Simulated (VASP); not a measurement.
# Li2Y (I4/mmm) in VASP: notebook

Runs on Li2Y. Level: PBE. Tasks: single point.

Everything below comes from runs of VASP 6.6.1. Logs are shortened: lines on timing, memory, paths and dates and some standing lists are left out, and cuts for length are marked.

**1. The cell of the first run**

It takes space group I4/mmm (No. 139, tetragonal). Conventional cell: a = 4.030 Å, b = 4.030 Å, c = 6.609 Å, α = 90.00°, β = 90.00°, γ = 90.00°. Li (site symmetry 4mm) has 1 Li at 1.23 Å within 1.6 Å. Within 3.5 Å of Y (site symmetry 4/mmm) lie 10 Li at 2.69 to 2.91 Å.

**2. Single point, PBE**

INCAR reads:

```
ALGO = Normal
EDIFF = 1E-6
ENCUT = 520
GGA = PE
ISIF = 2
ISMEAR = 0
LASPH = T
LCHARG = F
LREAL = F
LWAVE = F
NBANDS = 16
NELM = 80
PREC = Accurate
SIGMA = 0.1
```

KPOINTS reads:

```
k-points
0
Gamma
  6 6 6
```

POSCAR reads:

```
Li2Y
1.0
   -2.0148420289      2.0148420289      3.3045481091
    2.0148420289     -2.0148420289      3.3045481091
    2.0148420289      2.0148420289     -3.3045481091
Li Y
2 1
Direct
    0.5930000000      0.5930000000      0.0000000000
    0.4070000000      0.4070000000      0.0000000000
    0.0000000000      0.0000000000      0.0000000000
```

Potentials or basis: VASP PAW PBE potentials, release 64 (Li_sv, Y_sv).

Run with:

```
cat potpaw_PBE.64/Li_sv/POTCAR potpaw_PBE.64/Y_sv/POTCAR > POTCAR
mpirun -np 1 vasp_std > vasp.out
```

OUTCAR:

```text
EDIFF = 1E-6
   ENCUT = 520
   GGA = PE
   ISIF = 2
   ISMEAR = 0
   LASPH = T
   LREAL = F
   NELM = 80
   PREC = Accurate

 ion  position               nearest neighbor table
   1  0.593  0.593  0.000-   2 1.23   3 2.69   3 2.91   3 2.91   3 2.91   3 2.91
   2  0.407  0.407  0.000-   1 1.23   3 2.69   3 2.91   3 2.91   3 2.91   3 2.91
   3  0.000  0.000  0.000-   1 2.69   2 2.69   1 2.91   2 2.91   1 2.91   1 2.91   1 2.91   2 2.91
                             2 2.91   2 2.91

 -----------------------------------------------------------------------------
|                                                                             |
|           W    W    AA    RRRRR   N    N  II  N    N   GGGG   !!!           |
|           W    W   A  A   R    R  NN   N  II  NN   N  G    G  !!!           |
|           W    W  A    A  R    R  N N  N  II  N N  N  G       !!!           |
|           W WW W  AAAAAA  RRRRR   N  N N  II  N  N N  G  GGG   !            |
|           WW  WW  A    A  R   R   N   NN  II  N   NN  G    G                |
|           W    W  A    A  R    R  N    N  II  N    N   GGGG   !!!           |
|                                                                             |
|     The distance between some ions is very small. Please check the          |
|     nearest-neighbor list in the OUTCAR file.                               |
|     I HOPE YOU KNOW WHAT YOU ARE DOING!                                     |
|                                                                             |
 -----------------------------------------------------------------------------

  LATTYP: Found a body centered tetragonal cell.
 ALAT       =     4.0296840578
 C/A-ratio  =     1.6401028278

  Lattice vectors:

 A1 = (  -2.0148420289,   2.0148420289,   3.3045481091)
 A2 = (   2.0148420289,  -2.0148420289,   3.3045481091)
 A3 = (   2.0148420289,   2.0148420289,  -3.3045481091)

Analysis of symmetry for initial positions (statically):
=====================================================================
 Subroutine PRICEL returns:
 Original cell was already a primitive cell.

 Routine SETGRP: Setting up the symmetry group for a
 body centered tetragonal supercell.

 Subroutine GETGRP returns: Found 16 space group operations
 (whereof 16 operations were pure point group operations)
 out of a pool of 16 trial point group operations.

The static configuration has the point symmetry D_4h.

Analysis of symmetry for dynamics (positions and initial velocities):
=====================================================================
 Subroutine PRICEL returns:
 Original cell was already a primitive cell.

 Routine SETGRP: Setting up the symmetry group for a
 body centered tetragonal supercell.

 Subroutine GETGRP returns: Found 16 space group operations
 (whereof 16 operations were pure point group operations)
 out of a pool of 16 trial point group operations.

The dynamic configuration has the point symmetry D_4h.

 Subroutine INISYM returns: Found 16 space group operations
 (whereof 16 operations are pure point group operations),
 and found     1 'primitive' translations

----------------------------------------------------------------------------------------

                                     Primitive cell

  volume of cell :      53.6604

  direct lattice vectors                    reciprocal lattice vectors
    -2.014842029  2.014842029  3.304548109     0.000000000  0.248158413  0.151306618
     2.014842029 -2.014842029  3.304548109     0.248158413  0.000000000  0.151306618
     2.014842029  2.014842029 -3.304548109     0.248158413  0.248158413  0.000000000

  length of vectors
     4.363394895  4.363394895  4.363394895     0.290648053  0.290648053  0.350948993

  position of ions in fractional coordinates (direct lattice)
     0.593000000  0.593000000  0.000000000
     0.407000000  0.407000000  0.000000000
     0.000000000  0.000000000  0.000000000

  ion indices of the primitive-cell ions
   primitive index   ion index
                 1           1
                 2           2
                 3           3

----------------------------------------------------------------------------------------

 KPOINTS: k-points

Automatic generation of k-mesh.
 Grid dimensions read from file:
 generate k-points for:    6    6    6

 Generating k-lattice:

  Cartesian coordinates                     Fractional coordinates (reciprocal lattice)
     0.000000000  0.041359735  0.025217770     0.166666667  0.000000000  0.000000000
     0.041359735  0.000000000  0.025217770     0.000000000  0.166666667  0.000000000
     0.041359735  0.041359735  0.000000000     0.000000000  0.000000000  0.166666667

  Length of vectors
     0.048441342  0.048441342  0.058491499

  Shift w.r.t. Gamma in fractional coordinates (k-lattice)
     0.000000000  0.000000000  0.000000000

 Subroutine IBZKPT returns following result:
 ===========================================

 Found     30 irreducible k-points:

 Following reciprocal coordinates:
            Coordinates               Weight
  0.000000  0.000000  0.000000      1.000000
  0.166667  0.000000 -0.000000      8.000000
  0.333333  0.000000 -0.000000      8.000000
  0.500000  0.000000 -0.000000      4.000000
  0.166667  0.166667  0.000000      8.000000
  0.333333  0.166667  0.000000     16.000000
[... 16 lines left out ...]
 -0.333333 -0.333333  0.166667      8.000000
 -0.166667 -0.333333  0.166667      8.000000
 [... further k-points ...]
   k-points           NKPTS =     30   k-points in BZ     NKDIM =     30   number of bands    NBANDS=     16
   number of dos      NEDOS =    301   number of ions     NIONS =      3
   total plane-waves  NPLWV =  32768
   dimension x,y,z NGX =    32 NGY =   32 NGZ =   32
   dimension x,y,z NGXF=    64 NGYF=   64 NGZF=   64
   ions per type =               2   1
   NGX,Y,Z   is equivalent  to a cutoff of  12.19, 12.19, 12.19 a.u.
   NGXF,Y,Z  is equivalent  to a cutoff of  24.38, 24.38, 24.38 a.u.
 SYSTEM =  unknown system
   PREC   = accura    normal or accurate (medium, high low for compatibility)
   ISTART =      0    job   : 0-new  1-cont  2-samecut
   ICHARG =      2    charge: 1-file 2-atom 10-const
   ISPIN  =      1    spin polarized calculation?
   LNONCOLLINEAR =      F non collinear calculations
   LSORBIT =      F    spin-orbit coupling
   LASPH  =      T    aspherical Exc in radial PAW
   ENCUT  =  520.0 eV  38.22 Ry    6.18 a.u.   8.11  8.11  8.11*2*pi/ulx,y,z
   NELM   =     80;   NELMIN=  2; NELMDL= -5     # of ELM steps
   EDIFF  = 0.1E-05   stopping-criterion for ELM
   LREAL  =      F    real-space projection
   EDIFFG = 0.1E-04   stopping-criterion for IOM
   NSW    =      0    number of steps for IOM
   IBRION =     -1    ionic relax: 0-MD 1-quasi-New 2-CG
   NFREE  =      0    steps in history (QN), initial steepest desc. (CG)
   ISIF   =      2    stress and relaxation
   ISYM   =      2    0-nonsym 1-usesym 2-fastsym
   POTIM  = 0.5000    time-step for ionic-motion
   TEBEG  =    0.0;   TEEND  =   0.0 temperature during run
   PSTRESS=    0.0 pullay stress
   NELECT =      17.0000    total number of electrons
   NUPDOWN=      -1.0000    fix difference up-down
   EMIN   =  10.00;   EMAX   =-10.00  energy-range for DOS
   EFERMI =   0.00;   METHOD = LEGACY
   ISMEAR =     0;   SIGMA  =   0.10  broadening in eV -4-tet -1-fermi 0-gaus
   EFERMI_NEDOS =   21; number of points for ismear=-14 and -15
   IALGO  =     38    algorithm
   IMIX   =      4    mixing-type and parameters
     AMIX     =   0.40;   BMIX     =  1.00
     AMIX_MAG =   1.60;   BMIX_MAG =  1.00
  volume/ion in A,a.u.               =      17.89       120.71
  Fermi-wavevector in a.u.,A,eV,Ry     =   1.116023  2.108978 16.946154  1.245507
  Thomas-Fermi vector in A             =   2.252633
   LORBIT       =      0    0 simple, 1 ext, 2 COOP (PROOUT), +10 PAW based schemes
   GGA     = PE    functional components
   LHFCALC =     F    Hartree Fock is set to
   AEXX    =    0.0000 exact exchange contribution
   IVDW    =     0    specifies the selected vdW correction
   LEPSILON=     F    determine dielectric tensor
   LRPA    =     F    only Hartree local field effects (RPA)
 non-spin polarized calculation
 Gauss-broadening in eV      SIGMA  =   0.10
  energy-cutoff  :      520.00
  volume of cell :       53.66
 maximum number of plane-waves:      1484
   NGX = 17   NGY = 17   NGZ = 17

 number of electron      17.0000007 magnetization

 Free energy of the ion-electron system (eV)
  ---------------------------------------------------
  ext. energy  EPLUGINS =         0.00000000
  ---------------------------------------------------
  free energy    TOTEN  =        -5.31558398 eV

  energy without entropy =       -5.29374128  energy(sigma->0) =       -5.30466263

 E-fermi :   2.9377     XC(G=0):  -9.1931

 val. band max:        2.9144230958   @ k =   0.1667   0.1667   0.0000
 cond. band min:       2.9688902361   @ k =  -0.1667   0.5000   0.1667
 fundamental gap:      0.0544671403
 Fermi energy:         2.9377360206

 k-point     1 :       0.0000    0.0000    0.0000
  band No.  band energies     occupation
      1     -47.1309      2.00000
      2     -44.0792      2.00000
      3     -39.5755      2.00000
      4     -19.6811      2.00000
      5     -19.4834      2.00000
      6     -19.4834      2.00000
[... 8 lines left out ...]
     15      10.1092      0.00000
     16      10.4004      0.00000

 k-point     2 :       0.1667    0.0000   -0.0000
  band No.  band energies     occupation
      1     -47.1303      2.00000
      2     -44.0794      2.00000
      3     -39.5739      2.00000
      4     -19.6906      2.00000
      5     -19.5108      2.00000
      6     -19.4837      2.00000
[... 8 lines left out ...]
     15      10.5543      0.00000
     16      10.7069      0.00000
[... 387 lines left out ...]
      5     -19.5283      2.00000
      6     -19.5183      2.00000
[... 8 lines left out ...]
     15       8.9156      0.00000
     16      11.9462      0.00000

 k-point    24 :      -0.1667   -0.3333    0.1667
  band No.  band energies     occupation
      1     -47.1293      2.00000
      2     -44.0805      2.00000
      3     -39.5721      2.00000
      4     -19.7258      2.00000
      5     -19.5202      2.00000
      6     -19.4939      2.00000
[... 8 lines left out ...]
     15       8.4094      0.00000
     16      11.6599      0.00000

 [... further k-points ...]

------------------------ aborting loop because EDIFF is reached ----------------------------------------

  FORCE on cell =-STRESS in cart. coord.  units (eV):
  Direction    XX          YY          ZZ          XY          YZ          ZX
  --------------------------------------------------------------------------------------
  -------------------------------------------------------------------------------------
  Total        3.0755757      3.0755757     12.4000491      0.0000000      0.0000000      0.0000000
  in kB       91.8296500     91.8296500    370.2370826      0.0000000      0.0000000      0.0000000
  external PRESSURE =     184.6321275 kB  Pullay stress =       0.0000000 kB

 VOLUME and BASIS-vectors are now :
 -----------------------------------------------------------------------------
  energy-cutoff  :      520.00
  volume of cell :       53.66
      direct lattice vectors                 reciprocal lattice vectors
    -2.014842029  2.014842029  3.304548109     0.000000000  0.248158413  0.151306618
     2.014842029 -2.014842029  3.304548109     0.248158413  0.000000000  0.151306618
     2.014842029  2.014842029 -3.304548109     0.248158413  0.248158413  0.000000000

 POSITION                                       TOTAL-FORCE (eV/Angst)
 -----------------------------------------------------------------------------------
      0.00000      0.00000      3.91919        -0.000000     -0.000000      7.979827
      0.00000      0.00000      2.68990         0.000000      0.000000     -7.979827
      0.00000      0.00000      0.00000        -0.000000     -0.000000     -0.000000
 -----------------------------------------------------------------------------------
    total drift:                                0.000000     -0.000000      0.000000

  FREE ENERGIE OF THE ION-ELECTRON SYSTEM (eV)
  ---------------------------------------------------
  free  energy   TOTEN  =        -5.3155839771 eV

  energy  without entropy=       -5.2937412826  energy(sigma->0) =       -5.30466263
```

Run time: 10 s. Hardware: 1 thread of Intel Xeon 6975P-C (Granite Rapids), shared host; peak memory 0.2 GiB.

What came out:

- Free energy: -5.3156 eV
- Largest force: 7.980 eV/Å
- Band gap on the k mesh: zero (an odd number of electrons rules out a gap without spin polarisation)

Forces on the atoms (eV/Å):
```
Li   0.000  0.000  7.980
Li   0.000  0.000 -7.980
Y    0.000  0.000  0.000
```

Caveat: the cutoff is under 1.25 times the usual one of these potentials, so pressure, stress and relaxed cells hold a basis-set (Pulay) error; atoms lie so close that the PAW spheres overlap strongly, which falsifies energies and pressures; forces of over 1 eV/Å act on the atoms, so gaps and moduli don't describe the material at rest.

**3. Single point, PBE**

This run uses another cell than the first one, of 23.77 Å³/atom.

INCAR reads:

```
  PREC = Accurate
  ENCUT = 520
  EDIFF = 1E-6
  ISMEAR = 0
  SIGMA = 0.1
  LREAL = False
  LASPH = True
  NELM = 60
  ALGO = Normal
  ISIF = 2
  LWAVE = False
  LCHARG = True
  GGA = PE
  LELF = True
  LVHAR = True
  NBANDS = 16
```

KPOINTS reads:

```
Automatic mesh
0
Gamma
  6 6 6
```

POSCAR reads:

```
Li2Y
1.0
   -1.8155915728      1.8155915728      5.4078245007
    1.8155915728     -1.8155915728      5.4078245007
    1.8155915728      1.8155915728     -5.4078245007
Li Y
2 1
Direct
    0.6905763993      0.6905763993      0.0000000000
    0.3094236007      0.3094236007      0.0000000000
    0.0000000000      0.0000000000      0.0000000000
```

Potentials or basis: VASP PAW PBE potentials, release 64 (Li_sv, Y_sv).

Run with:

```
cat potpaw_PBE.64/Li_sv/POTCAR potpaw_PBE.64/Y_sv/POTCAR > POTCAR
mpirun -np 1 vasp_std > vasp.out
```

Run time: 31 s. Hardware: 1 thread of Intel Xeon 6975P-C (Granite Rapids), shared host; peak memory 0.34 GiB.

It converged, with:

* Free energy: -9.8941 eV
* Largest force: 0.004 eV/Å
* Band gap on the k mesh: zero (an odd number of electrons rules out a gap without spin polarisation)

Forces on the atoms (eV/Å):
```
Li   0.000  0.000 -0.004
Li   0.000  0.000  0.004
Y    0.000  0.000  0.000
```

Levels at points of the mesh, in eV from the Fermi level:
```
           k point  band 4  band 5  band 6  band 7  band 8  band 9  band 10  band 11  band 12  band 13
(0.00, 0.00, 0.00)  -23.29  -23.11  -23.11   -4.17   -1.03    0.05     0.64     2.29     2.29     3.91
(0.50, 0.00, 0.00)  -23.36  -23.27  -23.09   -1.95   -0.77   -0.45     0.59     0.71     2.15     3.08
(0.50, 0.50, 0.00)  -23.33  -23.33  -23.24   -1.15   -0.74    0.35     0.57     1.03     2.69     3.52
(0.50, 0.50, 0.50)  -23.29  -23.11  -23.11   -3.47   -2.32   -0.01     0.90     2.76     2.76     3.92
```

Caveat: the cutoff is under 1.25 times the usual one of these potentials, so pressure, stress and relaxed cells hold a basis-set (Pulay) error.

The gap in the log of VASP goes by the Fermi energy; the results here count the filled bands.